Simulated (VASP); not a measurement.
## Te2Mo: single point with PBEsol

The system is Te2Mo.

```xyz
6
Lattice="3.5182 0.0000 0.0000 -1.7591 3.0469 0.0000 0.0000 0.0000 13.9736" Properties=species:S:1:pos:R:3 pbc="T T T"
Te    0.0000    2.0312    8.6776
Te    1.7591    1.0156    1.6908
Te    0.0000    2.0312   12.2828
Te    1.7591    1.0156    5.2960
Mo    0.0000    2.0312    3.4934
Mo    1.7591    1.0156   10.4802
```

```json
{
  "Program": "VASP 6.6.1",
  "Task": "single point",
  "Functional": "PBEsol",
  "Potentials or basis": "VASP PAW PBE potentials, release 64 (Te, Mo_sv)",
  "Cutoff": "500 eV",
  "k mesh": "8 × 8 × 2, shifted",
  "Occupations": "methfessel-paxton, width 0.05 eV",
  "Spin": "no spin polarisation",
  "Dipole correction": "no",
  "Further INCAR settings": "ALGO = Normal; EDIFF = 1e-06; NBANDS = 35; ISYM = 0"
}
```

| Property | Result |
| --- | --- |
| Pressure | -1.0 GPa |
| Largest force | 0.059 eV/Å |
| Band gap on the k mesh | 0.85 eV (least direct gap 1.14 eV) |

Forces on the atoms (eV/Å):
```
Te   0.000  0.000  0.059
Te   0.000  0.000  0.059
Te   0.000  0.000 -0.059
Te   0.000  0.000 -0.059
Mo   0.000  0.000  0.000
Mo   0.000  0.000  0.000
```

Stress tensor (GPa, compression positive):
```
-1.27  0.00  0.00
 0.00 -1.27  0.00
 0.00  0.00 -0.56
```

Levels at points of the mesh, in eV from the valence-band top:
```tsv
k point	band 22	band 23	band 24	band 25	band 26	band 27	band 28	band 29	band 30	band 31
(0.06, 0.06, 0.25)	-1.22	-0.99	-0.98	-0.11	-0.04	2.44	2.45	2.57	2.61	2.87
```

Run time: 31 min on 1 thread of Oxide Virtual Turin-like Processor, with other jobs on the host, peak memory 0.79 GiB.

Caveat: the PAW data sets were made with another functional, which shifts forces and pressure a little; spin-orbit coupling is left out, which moves the levels of the heavy elements; a shifted mesh leaves out Γ, where band edges can lie; this functional lacks dispersion, which binds layers or chains, so the pressure and a relaxed spacing across them are unreliable. A k mesh can miss the band edges.
